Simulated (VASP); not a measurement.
Input of a VASP 6.6.1 run:

File INCAR:

```
PREC = Accurate ; ENCUT = 520
EDIFF = 1E-6 ; ISMEAR = 0
SIGMA = 0.1 ; LREAL = False
LASPH = True ; NELM = 60
ALGO = Normal ; ISIF = 2
LWAVE = False ; LCHARG = False
GGA = PE ; NBANDS = 15
```

The input KPOINTS:

```
Automatic mesh
0
Gamma
  20 20 18
```

Contents of POSCAR:

```
NiO
1.0
    2.6878338147      0.0000000000      0.0000000000
    0.0000000000      2.6878338147      0.0000000000
    0.0000000000      0.0000000000      3.2395908856
Ni O
1 1
Direct
    0.0000000000      0.0000000000      0.5000000000
    0.5000000000      0.5000000000      0.5000000000
```

Potentials or basis: VASP PAW PBE potentials, release 64 (Ni, O).

Run with:

```console
$ cat potpaw_PBE.64/Ni/POTCAR potpaw_PBE.64/O/POTCAR > POTCAR
$ mpirun -np 1 vasp_std > vasp.out
```

(1) What does it give for the band gap on the k mesh?

(2) What does it give for the pressure?

## Answers

(1) zero (band 8 reaches 5.09 eV, above the bottom of band 9 at 3.66 eV).

(2) 0.5 GPa.

Caveat: the run has no spin polarisation; semilocal functionals often make such compounds metallic where correlation or magnetic order opens a gap, which also shifts bond lengths.

The PBE single point behind this (2 atoms in its input) took 3.3 min (wall time) on one MPI rank of AMD EPYC 7R13 (Zen 3). The host was shared, so the time is rough.
